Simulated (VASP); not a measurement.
# ZnSe (F-43m) in VASP: G0W0 quasiparticle levels with PBE

Aim: the G0W0 quasiparticle levels of ZnSe with PBE.

All numbers are computed with VASP 6.6.1; they aren't measurements. Logs are shortened: lines on timing, memory, paths and dates and some standing lists are left out, and cuts for length are marked.

## (1) The cell of the first run

It takes space group F-43m (No. 216, cubic). The conventional cell has a = 5.665 Å, b = 5.665 Å, c = 5.665 Å, α = 90.00°, β = 90.00°, γ = 90.00°. Zn (site symmetry -43m) has 4 Se at 2.45 Å within 3.2 Å. Within 3.2 Å of Se (site symmetry -43m) lie 4 Zn at 2.45 Å.

## (2) G0W0 quasiparticle levels, PBE

The input, POSCAR:

```
ZnSe
1.0
    0.0000000000      2.8324206848      2.8324206848
    2.8324206848      0.0000000000      2.8324206848
    2.8324206848      2.8324206848      0.0000000000
Zn Se
1 1
Direct
    0.0000000000      0.0000000000      0.0000000000
    0.2500000000      0.2500000000      0.2500000000
```

The input, INCAR.step1:

```
SYSTEM = ZnSe
PREC = Accurate ; ENCUT = 500
EDIFF = 1E-8 ; ISMEAR = 0
SIGMA = 0.01 ; LREAL = .False.
LASPH = .True. ; NELM = 80
ALGO = Normal ; LWAVE = .True.
LCHARG = .False. ; GGA = PE
```

The input, INCAR.step2:

```
SYSTEM = ZnSe
PREC = Accurate ; ENCUT = 500
EDIFF = 1E-8 ; ISMEAR = 0
SIGMA = 0.01 ; LREAL = .False.
LASPH = .True. ; NELM = 1
ALGO = Exact ; LWAVE = .True.
LCHARG = .False. ; GGA = PE
NBANDS = 198 ; LOPTICS = .True.
ISTART = 1
```

The input, INCAR.step3:

```
SYSTEM = ZnSe
PREC = Accurate ; ENCUT = 500
EDIFF = 1E-8 ; ISMEAR = 0
SIGMA = 0.01 ; LREAL = .False.
LASPH = .True. ; ALGO = EVGW0
LWAVE = .False. ; LCHARG = .False.
GGA = PE ; NELMGW = 1
NBANDS = 198 ; ENCUTGW = 150.0
NOMEGA = 96 ; PRECFOCK = Fast
ISTART = 1 ; NBANDSGW = 17
OMEGAMAX = 20
```

The input, KPOINTS:

```
regular mesh
0
Gamma
  4 4 4
  0 0 0
```

Potentials or basis: VASP PAW PBE potentials, release 64 (Zn_GW, Se_GW).

Command:

```bash
cat potpaw_PBE.64/Zn_GW/POTCAR potpaw_PBE.64/Se_GW/POTCAR > POTCAR
cp INCAR.step1 INCAR
mpirun -np 1 vasp_std > vasp.out
cp INCAR.step2 INCAR
mpirun -np 1 vasp_std > vasp.out
cp INCAR.step3 INCAR
mpirun -np 1 vasp_std > vasp.out
```

OUTCAR:

```text
SYSTEM = ZnSe
   PREC = Accurate
   ENCUT = 500
   EDIFF = 1E-8
   ISMEAR = 0
   LREAL = .False.
   LASPH = .True.
   GGA = PE
   NELMGW = 1
   ENCUTGW = 150.0
   PRECFOCK = Fast
   ISTART = 1

 ion  position               nearest neighbor table
   1  0.000  0.000  0.000-   2 2.45   2 2.45   2 2.45   2 2.45
   2  0.250  0.250  0.250-   1 2.45   1 2.45   1 2.45   1 2.45

  LATTYP: Found a face centered cubic cell.
 ALAT       =     5.6648413696

  Lattice vectors:

 A1 = (   0.0000000000,   2.8324206848,   2.8324206848)
 A2 = (   2.8324206848,   0.0000000000,   2.8324206848)
 A3 = (   2.8324206848,   2.8324206848,   0.0000000000)

Analysis of symmetry for initial positions (statically):
=====================================================================
 Subroutine PRICEL returns:
 Original cell was already a primitive cell.

 Routine SETGRP: Setting up the symmetry group for a
 face centered cubic supercell.

 Subroutine GETGRP returns: Found 24 space group operations
 (whereof 24 operations were pure point group operations)
 out of a pool of 48 trial point group operations.

The static configuration has the point symmetry T_d .

Analysis of symmetry for dynamics (positions and initial velocities):
=====================================================================
 Subroutine PRICEL returns:
 Original cell was already a primitive cell.

 Routine SETGRP: Setting up the symmetry group for a
 face centered cubic supercell.

 Subroutine GETGRP returns: Found 24 space group operations
 (whereof 24 operations were pure point group operations)
 out of a pool of 48 trial point group operations.

The dynamic configuration has the point symmetry T_d .

 Subroutine INISYM returns: Found 24 space group operations
 (whereof 24 operations are pure point group operations),
 and found     1 'primitive' translations

----------------------------------------------------------------------------------------

                                     Primitive cell

  volume of cell :      45.4468

  direct lattice vectors                    reciprocal lattice vectors
     0.000000000  2.832420685  2.832420685    -0.176527450  0.176527450  0.176527450
     2.832420685  0.000000000  2.832420685     0.176527450 -0.176527450  0.176527450
     2.832420685  2.832420685  0.000000000     0.176527450  0.176527450 -0.176527450

  length of vectors
     4.005647747  4.005647747  4.005647747     0.305754512  0.305754512  0.305754512

  position of ions in fractional coordinates (direct lattice)
     0.000000000  0.000000000  0.000000000
     0.250000000  0.250000000  0.250000000

  ion indices of the primitive-cell ions
   primitive index   ion index
                 1           1
                 2           2

----------------------------------------------------------------------------------------

 KPOINTS: regular mesh

Automatic generation of k-mesh.
 Grid dimensions read from file:
 generate k-points for:    4    4    4

 Generating k-lattice:

  Cartesian coordinates                     Fractional coordinates (reciprocal lattice)
    -0.044131862  0.044131862  0.044131862     0.250000000  0.000000000  0.000000000
     0.044131862 -0.044131862  0.044131862     0.000000000  0.250000000  0.000000000
     0.044131862  0.044131862 -0.044131862     0.000000000  0.000000000  0.250000000

  Length of vectors
     0.076438628  0.076438628  0.076438628

  Shift w.r.t. Gamma in fractional coordinates (k-lattice)
     0.000000000  0.000000000  0.000000000

 Subroutine IBZKPT returns following result:
 ===========================================

 Found      8 irreducible k-points:

 Following reciprocal coordinates:
            Coordinates               Weight
  0.000000  0.000000  0.000000      1.000000
  0.250000  0.000000  0.000000      8.000000
  0.500000  0.000000  0.000000      4.000000
  0.250000  0.250000  0.000000      6.000000
  0.500000  0.250000  0.000000     24.000000
 -0.250000  0.250000  0.000000     12.000000
  0.500000  0.500000  0.000000      3.000000
 -0.250000  0.500000  0.250000      6.000000
   k-points           NKPTS =      8   k-points in BZ     NKDIM =     64   number of bands    NBANDS=    198
   number of dos      NEDOS =    301   number of ions     NIONS =      2
   total plane-waves  NPLWV =  27000
   dimension x,y,z NGX =    30 NGY =   30 NGZ =   30
   dimension x,y,z NGXF=    60 NGYF=   60 NGZF=   60
   ions per type =               1   1
   NGX,Y,Z   is equivalent  to a cutoff of  12.45, 12.45, 12.45 a.u.
   NGXF,Y,Z  is equivalent  to a cutoff of  24.90, 24.90, 24.90 a.u.
 SYSTEM =  ZnSe
   PREC   = accura    normal or accurate (medium, high low for compatibility)
   ISTART =      1    job   : 0-new  1-cont  2-samecut
   ICHARG =      0    charge: 1-file 2-atom 10-const
   ISPIN  =      1    spin polarized calculation?
   LNONCOLLINEAR =      F non collinear calculations
   LSORBIT =      F    spin-orbit coupling
   LASPH  =      T    aspherical Exc in radial PAW
   ENCUT  =  500.0 eV  36.75 Ry    6.06 a.u.   7.30  7.30  7.30*2*pi/ulx,y,z
   NELM   =     60;   NELMIN=  2; NELMDL=  0     # of ELM steps
   EDIFF  = 0.1E-07   stopping-criterion for ELM
   LREAL  =      F    real-space projection
   EDIFFG = 0.1E-06   stopping-criterion for IOM
   NSW    =      0    number of steps for IOM
   IBRION =     -1    ionic relax: 0-MD 1-quasi-New 2-CG
   NFREE  =      0    steps in history (QN), initial steepest desc. (CG)
   ISIF   =      0    stress and relaxation
   ISYM   =      3    0-nonsym 1-usesym 2-fastsym
   POTIM  = 0.5000    time-step for ionic-motion
   TEBEG  =    0.0;   TEEND  =   0.0 temperature during run
   PSTRESS=    0.0 pullay stress
   NELECT =      18.0000    total number of electrons
   NUPDOWN=      -1.0000    fix difference up-down
   EMIN   =  10.00;   EMAX   =-10.00  energy-range for DOS
   EFERMI =   0.00;   METHOD = LEGACY
   ISMEAR =     0;   SIGMA  =   0.01  broadening in eV -4-tet -1-fermi 0-gaus
   EFERMI_NEDOS =   21; number of points for ismear=-14 and -15
   IALGO  =     38    algorithm
   IMIX   =      4    mixing-type and parameters
     AMIX     =   0.40;   BMIX     =  1.00
     AMIX_MAG =   1.60;   BMIX_MAG =  1.00
  volume/ion in A,a.u.               =      22.72       153.35
  Fermi-wavevector in a.u.,A,eV,Ry     =   1.202259  2.271939 19.666213  1.445426
  Thomas-Fermi vector in A             =   2.338045
   LORBIT       =      0    0 simple, 1 ext, 2 COOP (PROOUT), +10 PAW based schemes
   GGA     = PE    functional components
   LHFCALC =     T    Hartree Fock is set to
   PRECFOCK=fast      Normal, Fast or Accurate (Low or Medium for compatibility)
   ENCUT4O =  -1.0   cutoff for four orbital integrals eV
   NKREDX  =     1    reduce k-point grid by
   NKREDY  =     1    reduce k-point grid by
   NKREDZ  =     1    reduce k-point grid by
   AEXX    =    1.0000 exact exchange contribution
   HFSCREEN=    0.0000 screening length (either q_TF or 0.3 A-1)
   HFSCREENC=   0.0000 screening length for correlation (either q_TF or 0.3 A-1)
   ENCUTFOCK=  -1.0 apply spherical cutoff to Coloumb kernel
   IVDW    =     0    specifies the selected vdW correction
   LEPSILON=     F    determine dielectric tensor
   LRPA    =     F    only Hartree local field effects (RPA)
   LRPAFORCE           =     F    calculate RPA forces
   ENCUTGW             = 150.0    cutoff for response function in eV
   ENCUTGWSOFT         = 120.0    soft cutoff for Coulomb kernel in GW response function in eV
   ENCUTLF             =  -1.0    cutoff for local field effects
   NELMGW              =     1    number of iterations in solving QP/BSE equation
   NELMHF              =     1    number of iterations in the inner HF iteration
   NKREDLFX            =     1    NKREDLFY  =   1   NKREDLFZ  =   1
 non-spin polarized calculation
 Gauss-broadening in eV      SIGMA  =   0.01
  energy-cutoff  :      500.00
  volume of cell :       45.45
 maximum number of plane-waves:      1174
 NGX is ok and might be reduce to    30
   NGX = 15   NGY = 15   NGZ = 15
 maximum number of plane-waves:       200
 NGX is ok and might be reduce to    18

 QP shifts <psi_nk| G(iteration)W_0 |psi_nk>: iteration 1
 for sc-GW calculations column KS-energies equals QP-energies in previous step
 and V_xc(KS)=  KS-energies - (<T + V_ion + V_H > + <T+V_H+V_ion>^1  + <V_x>^1)

 k-point   1 :       0.0000    0.0000    0.0000
  band No.  KS-energies  QP-energies   sigma(KS)   V_xc(KS)     V^pw_x(r,r')   Z            occupation Imag(sigma)

      1     -10.5740     -11.1007     -13.1373     -12.3143     -19.8487       0.6400       2.0000       1.0105
      2      -3.8874      -5.4634     -22.0540     -19.6823     -30.8557       0.6645       2.0000       0.1476
      3      -3.8874      -5.4634     -22.0540     -19.6823     -30.8557       0.6645       2.0000       0.1476
      4      -3.8874      -5.4634     -22.0540     -19.6823     -30.8557       0.6645       2.0000       0.1476
      5      -3.5191      -5.1822     -22.9721     -20.4961     -32.0550       0.6717       2.0000       0.1283
      6      -3.5191      -5.1822     -22.9721     -20.4961     -32.0550       0.6717       2.0000       0.1283
[... 9 lines left out ...]
     16      14.1333      14.2805     -10.1331     -10.3325      -5.0154       0.7381       0.0000      -0.2437
     17      15.7242      15.5188      -7.8872      -7.6132      -2.2731       0.7496       0.0000      -0.4873

 k-point   2 :       0.2500    0.0000    0.0000
  band No.  KS-energies  QP-energies   sigma(KS)   V_xc(KS)     V^pw_x(r,r')   Z            occupation Imag(sigma)

      1     -10.2093     -10.7500     -13.3872     -12.5597     -19.9650       0.6534       2.0000       0.9845
      2      -3.8370      -5.4191     -22.1602     -19.7814     -30.9915       0.6651       2.0000       0.1470
      3      -3.8370      -5.4191     -22.1602     -19.7814     -30.9915       0.6651       2.0000       0.1470
      4      -3.8249      -5.3615     -21.4362     -19.1297     -29.9302       0.6662       2.0000       0.1544
      5      -3.5190      -5.1842     -22.9671     -20.4930     -32.0547       0.6730       2.0000       0.1292
      6      -3.5190      -5.1842     -22.9671     -20.4930     -32.0547       0.6730       2.0000       0.1292
[... 9 lines left out ...]
     16      13.3889      13.2432      -7.5390      -7.3431      -2.2284       0.7436       0.0000      -0.2651
     17      16.6508      16.6777      -8.7555      -8.7918      -2.8148       0.7420       0.0000      -0.5247

 k-point   3 :       0.5000    0.0000    0.0000
  band No.  KS-energies  QP-energies   sigma(KS)   V_xc(KS)     V^pw_x(r,r')   Z            occupation Imag(sigma)
[... 85 lines left out ...]
      1      -9.5082     -10.0472     -13.9616     -13.1705     -20.3652       0.6813       2.0000       0.9243
      2      -3.8557      -5.3531     -20.5960     -18.3622     -28.6978       0.6703       2.0000       0.1614
      3      -3.6348      -5.2508     -22.7012     -20.2835     -31.7142       0.6684       2.0000       0.1439
      4      -3.6348      -5.2508     -22.7012     -20.2835     -31.7142       0.6684       2.0000       0.1439
      5      -3.4709      -5.1439     -23.0821     -20.6036     -32.2083       0.6750       2.0000       0.1282
      6      -3.3383      -4.9539     -22.6033     -20.2058     -31.5246       0.6739       2.0000       0.1431
[... 9 lines left out ...]
     16      17.0832      17.1653     -10.2219     -10.3316      -4.4719       0.7487       0.0000      -0.5126
     17      17.0832      17.1653     -10.2219     -10.3316      -4.4719       0.7487       0.0000      -0.5126

 k-point   8 :      -0.2500    0.5000    0.2500
  band No.  KS-energies  QP-energies   sigma(KS)   V_xc(KS)     V^pw_x(r,r')   Z            occupation Imag(sigma)

      1      -9.5032     -10.0338     -13.9757     -13.1853     -20.3859       0.6713       2.0000       0.9113
      2      -3.7703      -5.3486     -21.8751     -19.5192     -30.5391       0.6699       2.0000       0.1488
      3      -3.6809      -5.3019     -22.6537     -20.2283     -31.6814       0.6683       2.0000       0.1435
      4      -3.5514      -5.1763     -22.5185     -20.0963     -31.4021       0.6709       2.0000       0.1340
      5      -3.5486      -5.1998     -22.9490     -20.4860     -32.0669       0.6704       2.0000       0.1363
      6      -3.2166      -4.8439     -22.9760     -20.5676     -31.9887       0.6757       2.0000       0.1414
[... 9 lines left out ...]
     16      16.7622      16.7274      -9.2502      -9.2032      -3.4335       0.7389       0.0000      -0.5343
     17      17.3047      17.5370      -9.9818     -10.2974      -3.9197       0.7359       0.0000      -0.5484
```

Run time: 2.9 min. Hardware: 1 thread of Intel Xeon 6975P-C (Granite Rapids), shared host; peak memory 0.53 GiB.

Results:

- Quasiparticle gap: 2.39 eV
- Least direct quasiparticle gap: 2.39 eV
- Band gap of the starting levels on the mesh: 1.27 eV
- Least direct gap of the starting levels on the mesh: 1.27 eV

Caveat: the k points lie up to 0.48 Å⁻¹ apart; bands, screening cutoff and mesh are small and nothing is extrapolated, so the quasiparticle values aren't converged.
